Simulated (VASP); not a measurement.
# PaGeRu (P-6m2) in VASP: single point with PBEsol

Aim: the single point of PaGeRu with PBEsol.

Everything below comes from runs of VASP 6.6.1. Logs are shortened: lines on timing, memory, paths and dates and some standing lists are left out, and cuts for length are marked.

## 1. The cell of the first run

Symmetry: P-6m2, No. 187, hexagonal system. The conventional cell has a = 4.396 Å, b = 4.396 Å, c = 3.262 Å, α = 90.00°, β = 90.00°, γ = 120.00°. Pa (site symmetry -6m2) has 6 Ru at 3.02 Å and 6 Ge at 3.02 Å and 2 Pa at 3.26 Å within 4.0 Å. Within 3.3 Å of Ru (site symmetry -6m2) lie 3 Ge at 2.54 Å and 6 Pa at 3.02 Å and 2 Ru at 3.26 Å. Ge (site symmetry -6m2) has 3 Ru at 2.54 Å and 6 Pa at 3.02 Å and 2 Ge at 3.26 Å within 3.3 Å.

## 2. Single point, PBEsol, collinear spin

The input, INCAR:

```
PREC = Accurate
ENCUT = 520
EDIFF = 1E-6
ISMEAR = 0
SIGMA = 0.05
LREAL = False
LASPH = True
NELM = 150
ALGO = Normal
ISIF = 2
LWAVE = False
LCHARG = False
ISPIN = 2
MAGMOM = 0.05 0 0
LORBIT = 11
LMAXMIX = 6
GGA = PS
NBANDS = 32
```

The input, KPOINTS:

```
Automatic mesh
0
Gamma
  8 8 10
```

The input, POSCAR:

```
PaGeRu
1.0
    4.3962197619      0.0000000000      0.0000000000
   -2.1981098809      3.8072379945      0.0000000000
    0.0000000000      0.0000000000      3.2621183835
Pa Ru Ge
1 1 1
Direct
    0.0000000000      0.0000000000      0.0000000000
    0.6666666667      0.3333333333      0.5000000000
    0.3333333333      0.6666666667      0.5000000000
```

Potentials or basis: VASP PAW PBE potentials, release 64 (Pa, Ru_pv, Ge_d).

On the command line:

```
cat potpaw_PBE.64/Pa/POTCAR potpaw_PBE.64/Ru_pv/POTCAR potpaw_PBE.64/Ge_d/POTCAR > POTCAR
mpirun -np 1 vasp_std > vasp.out
```

OUTCAR:

```text
PREC = Accurate
   ENCUT = 520
   EDIFF = 1E-6
   ISMEAR = 0
   LREAL = False
   LASPH = True
   NELM = 150
   ISIF = 2
   ISPIN = 2
   LORBIT = 11
   GGA = PS

 ion  position               nearest neighbor table
   1  0.000  0.000  0.000-   2 3.02   3 3.02   2 3.02   3 3.02   2 3.02   2 3.02   3 3.02   3 3.02
                             2 3.02   2 3.02   3 3.02   3 3.02
   2  0.667  0.333  0.500-   3 2.54   3 2.54   3 2.54   1 3.02   1 3.02   1 3.02   1 3.02   1 3.02
                             1 3.02
   3  0.333  0.667  0.500-   2 2.54   2 2.54   2 2.54   1 3.02   1 3.02   1 3.02   1 3.02   1 3.02
                             1 3.02

  LATTYP: Found a hexagonal cell.
 ALAT       =     4.3962197619
 C/A-ratio  =     0.7420280514

  Lattice vectors:

 A1 = (   4.3962197619,   0.0000000000,   0.0000000000)
 A2 = (  -2.1981098809,   3.8072379945,   0.0000000000)
 A3 = (   0.0000000000,   0.0000000000,   3.2621183835)

Analysis of symmetry for initial positions (statically):
=====================================================================
 Subroutine PRICEL returns:
 Original cell was already a primitive cell.

 Routine SETGRP: Setting up the symmetry group for a
 hexagonal supercell.

 Subroutine GETGRP returns: Found 12 space group operations
 (whereof 12 operations were pure point group operations)
 out of a pool of 24 trial point group operations.

The static configuration has the point symmetry D_3h.

Analysis of symmetry for dynamics (positions and initial velocities):
=====================================================================
 Subroutine PRICEL returns:
 Original cell was already a primitive cell.

 Routine SETGRP: Setting up the symmetry group for a
 hexagonal supercell.

 Subroutine GETGRP returns: Found 12 space group operations
 (whereof 12 operations were pure point group operations)
 out of a pool of 24 trial point group operations.

The dynamic configuration has the point symmetry D_3h.

Analysis of structural, dynamic, and magnetic symmetry:
=====================================================================
 Subroutine PRICEL returns:
 Original cell was already a primitive cell.

 Routine SETGRP: Setting up the symmetry group for a
 hexagonal supercell.

 Subroutine GETGRP returns: Found 12 space group operations
 (whereof 12 operations were pure point group operations)
 out of a pool of 24 trial point group operations.

The overall configuration has the point symmetry D_3h.

 Subroutine INISYM returns: Found 12 space group operations
 (whereof 12 operations are pure point group operations),
 and found     1 'primitive' translations

----------------------------------------------------------------------------------------

                                     Primitive cell

  volume of cell :      54.5996

  direct lattice vectors                    reciprocal lattice vectors
     4.396219762  0.000000000  0.000000000     0.227468155  0.131328801  0.000000000
    -2.198109881  3.807237994  0.000000000     0.000000000  0.262657602  0.000000000
     0.000000000  0.000000000  3.262118383     0.000000000  0.000000000  0.306549267

  length of vectors
     4.396219762  4.396219762  3.262118383     0.262657602  0.262657602  0.306549267

  position of ions in fractional coordinates (direct lattice)
     0.000000000  0.000000000  0.000000000
     0.666666667  0.333333333  0.500000000
     0.333333333  0.666666667  0.500000000

  ion indices of the primitive-cell ions
   primitive index   ion index
                 1           1
                 2           2
                 3           3

----------------------------------------------------------------------------------------

 KPOINTS: Automatic mesh

Automatic generation of k-mesh.
 Grid dimensions read from file:
 generate k-points for:    8    8   10

 Generating k-lattice:

  Cartesian coordinates                     Fractional coordinates (reciprocal lattice)
     0.028433519  0.016416100  0.000000000     0.125000000  0.000000000  0.000000000
     0.000000000  0.032832200  0.000000000     0.000000000  0.125000000  0.000000000
     0.000000000  0.000000000  0.030654927     0.000000000  0.000000000  0.100000000

  Length of vectors
     0.032832200  0.032832200  0.030654927

  Shift w.r.t. Gamma in fractional coordinates (k-lattice)
     0.000000000  0.000000000  0.000000000

 Subroutine IBZKPT returns following result:
 ===========================================

 Found     60 irreducible k-points:

 Following reciprocal coordinates:
            Coordinates               Weight
  0.000000  0.000000  0.000000      1.000000
  0.125000  0.000000  0.000000      6.000000
  0.250000  0.000000  0.000000      6.000000
  0.375000  0.000000  0.000000      6.000000
  0.500000  0.000000  0.000000      3.000000
  0.125000  0.125000  0.000000      6.000000
[... 16 lines left out ...]
  0.250000  0.000000  0.200000     12.000000
  0.375000  0.000000  0.200000     12.000000
 [... further k-points ...]
   k-points           NKPTS =     60   k-points in BZ     NKDIM =     60   number of bands    NBANDS=     32
   number of dos      NEDOS =    301   number of ions     NIONS =      3
   total plane-waves  NPLWV =  31104
   dimension x,y,z NGX =    36 NGY =   36 NGZ =   24
   dimension x,y,z NGXF=    72 NGYF=   72 NGZF=   48
   ions per type =               1   1   1
   NGX,Y,Z   is equivalent  to a cutoff of  13.61, 13.61, 12.23 a.u.
   NGXF,Y,Z  is equivalent  to a cutoff of  27.23, 27.23, 24.46 a.u.
 SYSTEM =  unknown system
   PREC   = accura    normal or accurate (medium, high low for compatibility)
   ISTART =      0    job   : 0-new  1-cont  2-samecut
   ICHARG =      2    charge: 1-file 2-atom 10-const
   ISPIN  =      2    spin polarized calculation?
   LNONCOLLINEAR =      F non collinear calculations
   LSORBIT =      F    spin-orbit coupling
   LASPH  =      T    aspherical Exc in radial PAW
   ENCUT  =  520.0 eV  38.22 Ry    6.18 a.u.   8.17  8.17  6.07*2*pi/ulx,y,z
   NELM   =    150;   NELMIN=  2; NELMDL= -5     # of ELM steps
   EDIFF  = 0.1E-05   stopping-criterion for ELM
   LREAL  =      F    real-space projection
   EDIFFG = 0.1E-04   stopping-criterion for IOM
   NSW    =      0    number of steps for IOM
   IBRION =     -1    ionic relax: 0-MD 1-quasi-New 2-CG
   NFREE  =      0    steps in history (QN), initial steepest desc. (CG)
   ISIF   =      2    stress and relaxation
   ISYM   =      2    0-nonsym 1-usesym 2-fastsym
   POTIM  = 0.5000    time-step for ionic-motion
   TEBEG  =    0.0;   TEEND  =   0.0 temperature during run
   PSTRESS=    0.0 pullay stress
   NELECT =      41.0000    total number of electrons
   NUPDOWN=      -1.0000    fix difference up-down
   EMIN   =  10.00;   EMAX   =-10.00  energy-range for DOS
[... 5 lines left out ...]
     AMIX     =   0.40;   BMIX     =  1.00
     AMIX_MAG =   1.60;   BMIX_MAG =  1.00
  volume/ion in A,a.u.               =      18.20       122.82
  Fermi-wavevector in a.u.,A,eV,Ry     =   1.488012  2.811935 30.125740  2.214179
  Thomas-Fermi vector in A             =   2.601100
   LORBIT       =     11    0 simple, 1 ext, 2 COOP (PROOUT), +10 PAW based schemes
   GGA     = PS    functional components
   LHFCALC =     F    Hartree Fock is set to
   AEXX    =    0.0000 exact exchange contribution
   IVDW    =     0    specifies the selected vdW correction
   LEPSILON=     F    determine dielectric tensor
   LRPA    =     F    only Hartree local field effects (RPA)
 spin polarized calculation
 Gauss-broadening in eV      SIGMA  =   0.05
  energy-cutoff  :      520.00
  volume of cell :       54.60
 maximum number of plane-waves:      1483
 NGX is ok and might be reduce to    36
   NGX = 17   NGY = 17   NGZ = 13

 number of electron      40.9999983 magnetization      -0.0001887

 number of electron      40.9999983 magnetization       0.0000154

 Free energy of the ion-electron system (eV)
  ---------------------------------------------------
  ext. energy  EPLUGINS =         0.00000000
  ---------------------------------------------------
  free energy    TOTEN  =       -27.10672898 eV

  energy without entropy =      -27.10501687  energy(sigma->0) =      -27.10587293

 E-fermi :  11.1457     XC(G=0): -12.7420

 val. band max:       11.1134914713   @ k =   0.0000   0.0000   0.4000
 cond. band min:      11.1654180497   @ k =   0.0000   0.0000   0.5000
 fundamental gap:      0.0519265784
 Fermi energy:        11.1457045231

 spin component 1

 k-point     1 :       0.0000    0.0000    0.0000
  band No.  band energies     occupation
      1     -30.9923      1.00000
      2     -30.9923      1.00000
      3     -30.8952      1.00000
      4     -30.6997      1.00000
      5     -12.8272      1.00000
      6     -12.7801      1.00000
[... 24 lines left out ...]
     31      16.7248      0.00000
     32      16.7248      0.00000

 k-point     2 :       0.1250    0.0000    0.0000
  band No.  band energies     occupation
      1     -31.0140      1.00000
      2     -30.9924      1.00000
      3     -30.8951      1.00000
      4     -30.6764      1.00000
      5     -12.8266      1.00000
      6     -12.7806      1.00000
[... 24 lines left out ...]
     31      16.8210      0.00000
     32      17.7590      0.00000
[... 733 lines left out ...]
     31      15.7114      0.00000
     32      17.3510      0.00000

 k-point    24 :       0.3750    0.0000    0.2000
  band No.  band energies     occupation
      1     -31.0569      1.00000
      2     -30.9902      1.00000
      3     -30.9261      1.00000
      4     -30.5630      1.00000
      5     -12.8089      1.00000
      6     -12.7900      1.00000
[... 24 lines left out ...]
     31      15.6092      0.00000
     32      16.9147      0.00000

 [... further k-points ...]

 spin component 2

 k-point     1 :       0.0000    0.0000    0.0000
  band No.  band energies     occupation
      1     -30.9923      1.00000
      2     -30.9923      1.00000
      3     -30.8952      1.00000
      4     -30.6997      1.00000
      5     -12.8272      1.00000
      6     -12.7801      1.00000
[... 24 lines left out ...]
     31      16.7248      0.00000
     32      16.7248      0.00000

 k-point     2 :       0.1250    0.0000    0.0000
  band No.  band energies     occupation
      1     -31.0140      1.00000
      2     -30.9924      1.00000
      3     -30.8951      1.00000
      4     -30.6764      1.00000
      5     -12.8266      1.00000
      6     -12.7806      1.00000
[... 24 lines left out ...]
     31      16.8210      0.00000
     32      17.7577      0.00000
[... 733 lines left out ...]
     31      15.7114      0.00000
     32      17.3510      0.00000

 k-point    24 :       0.3750    0.0000    0.2000
  band No.  band energies     occupation
      1     -31.0569      1.00000
      2     -30.9902      1.00000
      3     -30.9261      1.00000
      4     -30.5630      1.00000
      5     -12.8089      1.00000
      6     -12.7900      1.00000
[... 24 lines left out ...]
     31      15.6092      0.00000
     32      16.9147      0.00000

 [... further k-points ...]

------------------------ aborting loop because EDIFF is reached ----------------------------------------

  FORCE on cell =-STRESS in cart. coord.  units (eV):
  Direction    XX          YY          ZZ          XY          YZ          ZX
  --------------------------------------------------------------------------------------
  -------------------------------------------------------------------------------------
  Total        0.1666896      0.1666896      0.2183854      0.0000000      0.0000000      0.0000000
  in kB        4.8913644      4.8913644      6.4083327      0.0000000      0.0000000      0.0000000
  external PRESSURE =       5.3970205 kB  Pullay stress =       0.0000000 kB

 VOLUME and BASIS-vectors are now :
 -----------------------------------------------------------------------------
  energy-cutoff  :      520.00
  volume of cell :       54.60
      direct lattice vectors                 reciprocal lattice vectors
     4.396219762  0.000000000  0.000000000     0.227468155  0.131328801  0.000000000
    -2.198109881  3.807237994  0.000000000     0.000000000  0.262657602  0.000000000
     0.000000000  0.000000000  3.262118383     0.000000000  0.000000000  0.306549267

 POSITION                                       TOTAL-FORCE (eV/Angst)
 -----------------------------------------------------------------------------------
      0.00000      0.00000      0.00000        -0.000000      0.000000      0.000000
      2.19811      1.26908      1.63106        -0.000000      0.000000      0.000000
     -0.00000      2.53816      1.63106         0.000000     -0.000000      0.000000
 -----------------------------------------------------------------------------------
    total drift:                               -0.000001      0.000000     -0.000000

  FREE ENERGIE OF THE ION-ELECTRON SYSTEM (eV)
  ---------------------------------------------------
  free  energy   TOTEN  =       -27.1067289780 eV

  energy  without entropy=      -27.1050168750  energy(sigma->0) =      -27.10587293

 total charge

# of ion       s       p       d       f       tot
--------------------------------------------------
    1        2.191   5.935   1.402   1.318  10.846
    2        0.382   6.242   6.113   0.000  12.737
    3        1.144   1.320  10.067   0.000  12.530
--------------------------------------------------
tot          3.716  13.497  17.582   1.318  36.113

 magnetization (x)

# of ion       s       p       d       f       tot
--------------------------------------------------
    1       -0.000   0.000   0.000   0.000   0.000
    2        0.000  -0.000  -0.000   0.000  -0.000
    3        0.000   0.000   0.000   0.000   0.000
--------------------------------------------------
tot         -0.000   0.000  -0.000   0.000   0.000
```

It took 4.3 min on 1 thread of Intel Xeon Platinum 8488C (Sapphire Rapids), shared host; peak memory 0.34 GiB.

What came out:

```yaml
Free_energy: -27.1067 eV
Pressure: 0.5 GPa
Net_moment: 0.00 μB per cell
Valence_electrons_inside_the_program's_atomic_spheres: Pa 10.85; Ru 12.74; Ge 12.53
```

Stress tensor (GPa, compression positive):
```
0.49 0.00 0.00
0.00 0.49 0.00
0.00 0.00 0.64
```

Caveat: the PAW data sets were made with another functional, which shifts forces and pressure a little; spin-orbit coupling is left out, which moves the levels of the heavy elements.
